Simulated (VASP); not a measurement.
# Si (C2/m) in VASP: single point with r2SCAN

Aim: the single point of Si with r2SCAN.

All numbers are computed with VASP 6.6.1; they aren't measurements. Logs are shortened: lines on timing, memory, paths and dates and some standing lists are left out, and cuts for length are marked.

## 1. The cell of the first run

It takes space group C2/m (No. 12, monoclinic). The conventional cell has a = 4.554 Å, b = 2.629 Å, c = 10.040 Å, α = 90.00°, β = 96.51°, γ = 90.00°. Within 3.3 Å of Si (site symmetry m) lie 10 Si at 2.49 to 3.04 Å. Si (site symmetry m) has 8 Si at 2.49 to 2.63 Å within 3.3 Å.

## 2. Single point, r2SCAN (the part above a cut slid along it)

POSCAR

```
Si
1.0
   -2.6290009028      0.0000000000      0.0000000000
   -1.3145004514     -2.2767815684      0.0000000000
   -0.9858753386     -0.5691953921      9.9751962900
Si
4
Direct
   -0.2187500000     -0.2187500000      0.8750000000
   -0.0312500000     -0.0312500000      0.1250000000
   -0.0937500000     -0.0937500000      0.3750000000
   -0.1562500000     -0.1562500000      0.6250000000
```

INCAR.step1

```
  PREC = Accurate
  ENCUT = 520
  ISMEAR = 0
  SIGMA = 0.15
  LREAL = F
  LASPH = T
  NELM = 60
  NBANDS = 16
  GGA = PE
  ALGO = Normal
  EDIFF = 1E-4
  LWAVE = T
  LCHARG = F
```

INCAR.step2

```
  PREC = Accurate
  ENCUT = 520
  EDIFF = 1E-7
  ISMEAR = 0
  SIGMA = 0.15
  LREAL = F
  LASPH = T
  NELM = 60
  ALGO = Normal
  ISIF = 2
  LWAVE = F
  LCHARG = F
  METAGGA = R2SCAN
  LMIXTAU = T
  NBANDS = 16
  ISTART = 1
```

KPOINTS

```
regular mesh
0
Gamma
  26 26 6
```

Potentials or basis: VASP PAW PBE potentials, release 64 (Si).

Run with:

```
$ cat potpaw_PBE.64/Si/POTCAR > POTCAR
$ cp INCAR.step1 INCAR
$ mpirun -np 1 vasp_std > vasp.out
$ cp INCAR.step2 INCAR
$ mpirun -np 1 vasp_std > vasp.out
```

OUTCAR:

```text
PREC = Accurate
   ENCUT = 520
   EDIFF = 1E-7
   ISMEAR = 0
   LREAL = F
   LASPH = T
   NELM = 60
   ISIF = 2
   METAGGA = R2SCAN
   ISTART = 1

 ion  position               nearest neighbor table
   1  0.781  0.781  0.875-   4 2.49   2 2.74   2 3.04   2 3.04
   2  0.969  0.969  0.125-   3 2.49   1 2.74   1 3.04   1 3.04
   3  0.906  0.906  0.375-   2 2.49   4 2.49
   4  0.844  0.844  0.625-   1 2.49   3 2.49

  LATTYP: Found a base centered monoclinic cell.
 ALAT       =     4.5535631368
 B/A-ratio  =     0.5773502692
 C/A-ratio  =     2.2048544519
 COS(beta)  =    -0.1133861692

  Lattice vectors:

 A1 = (   2.6290009028,   0.0000000000,   0.0000000000)
 A2 = (   1.3145004514,   2.2767815684,   0.0000000000)
 A3 = (  -0.9858753386,  -0.5691953921,   9.9751962900)

Analysis of symmetry for initial positions (statically):
=====================================================================
 Subroutine PRICEL returns:
 Original cell was already a primitive cell.

 Routine SETGRP: Setting up the symmetry group for a
 base centered monoclinic supercell.

 Subroutine GETGRP returns: Found  4 space group operations
 (whereof  2 operations were pure point group operations)
 out of a pool of  4 trial point group operations.

The static configuration has the point symmetry C_1h.
 The point group associated with its full space group is C_2h.

Analysis of symmetry for dynamics (positions and initial velocities):
=====================================================================
 Subroutine PRICEL returns:
 Original cell was already a primitive cell.

 Routine SETGRP: Setting up the symmetry group for a
 base centered monoclinic supercell.

 Subroutine GETGRP returns: Found  4 space group operations
 (whereof  2 operations were pure point group operations)
 out of a pool of  4 trial point group operations.

The dynamic configuration has the point symmetry C_1h.
 The point group associated with its full space group is C_2h.

 Subroutine INISYM returns: Found  4 space group operations
 (whereof  2 operations are pure point group operations),
 and found     1 'primitive' translations

----------------------------------------------------------------------------------------

                                     Primitive cell

  volume of cell :      59.7081

  direct lattice vectors                    reciprocal lattice vectors
    -2.629000903  0.000000000  0.000000000    -0.380372635  0.219608243 -0.025062163
    -1.314500451 -2.276781568  0.000000000     0.000000000 -0.439216486 -0.025062163
    -0.985875339 -0.569195392  9.975196290     0.000000000  0.000000000  0.100248654

  length of vectors
     2.629000903  2.629000903 10.039943954     0.439930942  0.439930942  0.100248654

  position of ions in fractional coordinates (direct lattice)
     0.781250000  0.781250000  0.875000000
     0.968750000  0.968750000  0.125000000
     0.906250000  0.906250000  0.375000000
     0.843750000  0.843750000  0.625000000

  ion indices of the primitive-cell ions
   primitive index   ion index
                 1           1
                 2           2
                 3           3
                 4           4

----------------------------------------------------------------------------------------

 KPOINTS: regular mesh

Automatic generation of k-mesh.
 Grid dimensions read from file:
 generate k-points for:   26   26    6

 Generating k-lattice:

  Cartesian coordinates                     Fractional coordinates (reciprocal lattice)
    -0.014629717  0.008446471 -0.000963929     0.038461538 -0.000000000 -0.000000000
     0.000000000 -0.016892942 -0.000963929     0.000000000  0.038461538  0.000000000
     0.000000000  0.000000000  0.016708109     0.000000000  0.000000000  0.166666667

  Length of vectors
     0.016920421  0.016920421  0.016708109

  Shift w.r.t. Gamma in fractional coordinates (k-lattice)
     0.000000000  0.000000000  0.000000000

 Subroutine IBZKPT returns following result:
 ===========================================

 Found   1068 irreducible k-points:

 Following reciprocal coordinates:
            Coordinates               Weight
  0.000000  0.000000  0.000000      1.000000
  0.038462  0.000000  0.000000      4.000000
  0.076923  0.000000  0.000000      4.000000
  0.115385  0.000000  0.000000      4.000000
  0.153846  0.000000  0.000000      4.000000
  0.192308 -0.000000  0.000000      4.000000
[... 16 lines left out ...]
  0.346154  0.038462 -0.000000      4.000000
  0.384615  0.038462  0.000000      4.000000
 [... further k-points ...]
   k-points           NKPTS =   1068   k-points in BZ     NKDIM =   1068   number of bands    NBANDS=     16
   number of dos      NEDOS =    301   number of ions     NIONS =      4
   total plane-waves  NPLWV =  32000
   dimension x,y,z NGX =    20 NGY =   20 NGZ =   80
   dimension x,y,z NGXF=    40 NGYF=   40 NGZF=  160
   ions per type =               4
   NGX,Y,Z   is equivalent  to a cutoff of  12.65, 12.65, 13.25 a.u.
   NGXF,Y,Z  is equivalent  to a cutoff of  25.29, 25.29, 26.49 a.u.
 SYSTEM =  unknown system
   PREC   = accura    normal or accurate (medium, high low for compatibility)
   ISTART =      1    job   : 0-new  1-cont  2-samecut
   ICHARG =      0    charge: 1-file 2-atom 10-const
   ISPIN  =      1    spin polarized calculation?
   LNONCOLLINEAR =      F non collinear calculations
   LSORBIT =      F    spin-orbit coupling
   LASPH  =      T    aspherical Exc in radial PAW
   ENCUT  =  520.0 eV  38.22 Ry    6.18 a.u.   4.89  4.89 18.67*2*pi/ulx,y,z
   NELM   =     60;   NELMIN=  2; NELMDL=  0     # of ELM steps
   EDIFF  = 0.1E-06   stopping-criterion for ELM
   LREAL  =      F    real-space projection
   EDIFFG = 0.1E-05   stopping-criterion for IOM
   NSW    =      0    number of steps for IOM
   IBRION =     -1    ionic relax: 0-MD 1-quasi-New 2-CG
   NFREE  =      0    steps in history (QN), initial steepest desc. (CG)
   ISIF   =      2    stress and relaxation
   ISYM   =      2    0-nonsym 1-usesym 2-fastsym
   POTIM  = 0.5000    time-step for ionic-motion
   TEBEG  =    0.0;   TEEND  =   0.0 temperature during run
   PSTRESS=    0.0 pullay stress
   NELECT =      16.0000    total number of electrons
   NUPDOWN=      -1.0000    fix difference up-down
   EMIN   =  10.00;   EMAX   =-10.00  energy-range for DOS
   EFERMI =   0.00;   METHOD = LEGACY
   ISMEAR =     0;   SIGMA  =   0.15  broadening in eV -4-tet -1-fermi 0-gaus
   EFERMI_NEDOS =   21; number of points for ismear=-14 and -15
   IALGO  =     38    algorithm
   IMIX   =      4    mixing-type and parameters
     AMIX     =   0.40;   BMIX     =  1.00
     AMIX_MAG =   1.60;   BMIX_MAG =  1.00
  volume/ion in A,a.u.               =      14.93       100.73
  Fermi-wavevector in a.u.,A,eV,Ry     =   1.055448  1.994508 15.156498  1.113971
  Thomas-Fermi vector in A             =   2.190647
   LORBIT       =      0    0 simple, 1 ext, 2 COOP (PROOUT), +10 PAW based schemes
   METAGGA = R2SCAN    functional components
   LHFCALC =     F    Hartree Fock is set to
   AEXX    =    0.0000 exact exchange contribution
   IVDW    =     0    specifies the selected vdW correction
   LEPSILON=     F    determine dielectric tensor
   LRPA    =     F    only Hartree local field effects (RPA)
 non-spin polarized calculation
 Gauss-broadening in eV      SIGMA  =   0.15
  energy-cutoff  :      520.00
  volume of cell :       59.71
 maximum number of plane-waves:      1643
   NGX =  9   NGY =  9   NGZ = 37

 number of electron      16.0000001 magnetization

 Free energy of the ion-electron system (eV)
  ---------------------------------------------------
  ext. energy  EPLUGINS =         0.00000000
  ---------------------------------------------------
  free energy    TOTEN  =       -32.92940933 eV

  energy without entropy =      -32.91283435  energy(sigma->0) =      -32.92112184

 E-fermi :   9.5330     XC(G=0): -11.6382

 val. band max:        9.5317561617   @ k =  -0.3462   0.2692   0.0000
 cond. band min:       9.5359726904   @ k =  -0.1154   0.2308   0.3333
 fundamental gap:      0.0042165287
 Fermi energy:         9.5329950008

 k-point     1 :       0.0000    0.0000    0.0000
  band No.  band energies     occupation
      1      -5.2935      2.00000
      2      -3.8128      2.00000
      3      -3.7662      2.00000
      4      -0.3070      2.00000
      5       2.0149      2.00000
      6       8.1941      2.00000
[... 8 lines left out ...]
     15      22.6850      0.00000
     16      22.7065      0.00000

 k-point     2 :       0.0385    0.0000    0.0000
  band No.  band energies     occupation
      1      -5.2495      2.00000
      2      -3.7825      2.00000
      3      -3.7092      2.00000
      4      -0.2649      2.00000
      5       2.0572      2.00000
      6       8.1843      2.00000
[... 8 lines left out ...]
     15      22.1606      0.00000
     16      22.7410      0.00000

 k-point     3 :       0.0769    0.0000    0.0000
  band No.  band energies     occupation
      1      -5.1177      2.00000
      2      -3.6761      2.00000
      3      -3.5537      2.00000
      4      -0.1387      2.00000
      5       2.1839      2.00000
      6       8.2205      2.00000
[... 8 lines left out ...]
     15      21.4464      0.00000
     16      21.8778      0.00000

 k-point     4 :       0.1154    0.0000    0.0000
  band No.  band energies     occupation
      1      -4.8982      2.00000
      2      -3.4848      2.00000
      3      -3.3090      2.00000
      4       0.0714      2.00000
      5       2.3947      2.00000
      6       8.3248      2.00000
[... 8 lines left out ...]
     15      20.4312      0.00000
     16      20.7586      0.00000

 k-point     5 :       0.1538    0.0000    0.0000
  band No.  band energies     occupation
      1      -4.5914      2.00000
      2      -3.2074      2.00000
      3      -2.9769      2.00000
      4       0.3649      2.00000
      5       2.6889      2.00000
      6       8.4947      2.00000
[... 8 lines left out ...]
     15      19.0071      0.00000
     16      20.1041      0.00000

 k-point     6 :       0.1923   -0.0000    0.0000
  band No.  band energies     occupation
      1      -4.1976      2.00000
      2      -2.8439      2.00000
      3      -2.5584      2.00000
      4       0.7410      2.00000
      5       3.0653      2.00000
      6       8.7182      2.00000
[... 8 lines left out ...]
     15      18.7797      0.00000
     16      19.5139      0.00000
[... 267 lines left out ...]
 k-point    21 :       0.2692    0.0385    0.0000
  band No.  band energies     occupation
      1      -3.4097      2.00000
      2      -2.1451      2.00000
      3      -1.6933      2.00000
      4       1.4632      2.00000
      5       3.8422      2.00000
      6       8.9880      2.00000
[... 8 lines left out ...]
     15      18.2867      0.00000
     16      18.5350      0.00000

 k-point    22 :       0.3077    0.0385    0.0000
  band No.  band energies     occupation
      1      -2.8012      2.00000
      2      -1.5685      2.00000
      3      -1.0624      2.00000
      4       2.0374      2.00000
      5       4.4162      2.00000
      6       8.9455      2.00000
[... 8 lines left out ...]
     15      17.8447      0.00000
     16      18.2189      0.00000

 k-point    23 :       0.3462    0.0385   -0.0000
  band No.  band energies     occupation
      1      -2.1087      2.00000
      2      -0.9086      2.00000
      3      -0.3487      2.00000
      4       2.6893      2.00000
      5       5.0559      2.00000
      6       7.7365      2.00000
[... 8 lines left out ...]
     15      17.4344      0.00000
     16      17.9743      0.00000

 k-point    24 :       0.3846    0.0385    0.0000
  band No.  band energies     occupation
      1      -1.3337      2.00000
      2      -0.1666      2.00000
      3       0.4459      2.00000
      4       3.4148      2.00000
      5       5.7358      2.00000
      6       6.3696      2.00000
[... 8 lines left out ...]
     15      17.0772      0.00000
     16      17.7228      0.00000

 [... further k-points ...]

------------------------ aborting loop because EDIFF is reached ----------------------------------------

  FORCE on cell =-STRESS in cart. coord.  units (eV):
  Direction    XX          YY          ZZ          XY          YZ          ZX
  --------------------------------------------------------------------------------------
  -------------------------------------------------------------------------------------
  Total       -0.1436285     -0.2954626     -0.8430124      0.1314922      0.5290874      0.9164063
  in kB       -3.8540530     -7.9282908    -22.6209578      3.5283935     14.1972565     24.5903706
  external PRESSURE =     -11.4677672 kB  Pullay stress =       0.0000000 kB

 VOLUME and BASIS-vectors are now :
 -----------------------------------------------------------------------------
  energy-cutoff  :      520.00
  volume of cell :       59.71
      direct lattice vectors                 reciprocal lattice vectors
    -2.629000903  0.000000000  0.000000000    -0.380372635  0.219608243 -0.025062163
    -1.314500451 -2.276781568  0.000000000     0.000000000 -0.439216486 -0.025062163
    -0.985875339 -0.569195392  9.975196290     0.000000000  0.000000000  0.100248654

 POSITION                                       TOTAL-FORCE (eV/Angst)
 -----------------------------------------------------------------------------------
     -3.94350     -2.27678      8.72830        -0.190580     -0.110032      0.089345
     -3.94350     -2.27678      1.24690         0.190580      0.110032     -0.089345
     -3.94350     -2.27678      3.74070         0.030682      0.017714      0.035969
     -3.94350     -2.27678      6.23450        -0.030682     -0.017714     -0.035969
 -----------------------------------------------------------------------------------
    total drift:                               -0.000000     -0.000000      0.000000

  FREE ENERGIE OF THE ION-ELECTRON SYSTEM (eV)
  ---------------------------------------------------
  free  energy   TOTEN  =       -32.9294093333 eV

  energy  without entropy=      -32.9128343541  energy(sigma->0) =      -32.92112184
```

It took 2.3 h on 1 thread of Oxide Virtual Turin-like, shared host; peak memory 0.73 GiB.

Results:

| Property | Result |
| --- | --- |
| Free energy | -32.9294 eV |
| Pressure | -1.1 GPa |
| Largest force | 0.238 eV/Å |
| Band gap on the k mesh | zero (bands 8 and 9 overlap by 10.78 eV) |

Forces in eV/Å, atoms in the order of the input:
```
Si  -0.191 -0.110  0.089
Si   0.191  0.110 -0.089
Si   0.031  0.018  0.036
Si  -0.031 -0.018 -0.036
```

Levels at points of the mesh, in eV from the Fermi level:
```csv
k point,band 4,band 5,band 6,band 7,band 8,band 9,band 10,band 11,band 12,band 13
"(0.00, 0.00, 0.00)",-9.84,-7.52,-1.34,-1.25,7.92,8.04,11.22,11.31,11.45,11.73
"(0.50, 0.00, 0.00)",-6.51,-5.72,-5.58,-3.51,-2.22,-1.72,1.60,4.01,4.35,5.80
"(0.50, 0.50, 0.00)",-6.64,-5.46,-5.20,-3.84,-2.84,-0.73,1.33,3.77,3.90,5.47
"(0.00, 0.00, 0.50)",-11.52,-5.14,-5.14,3.07,3.26,11.08,11.22,11.73,11.96,12.25
"(0.50, 0.00, 0.50)",-6.72,-5.05,-4.83,-4.12,-3.68,0.38,1.10,3.62,3.65,5.53
"(0.50, 0.50, 0.50)",-6.65,-5.46,-5.19,-3.83,-2.86,-0.69,1.24,3.76,4.11,5.75
```

Caveat: the cell differs from its parent crystal (the part above a cut slid along it); the PAW data sets were made with another functional, which shifts forces and pressure a little.
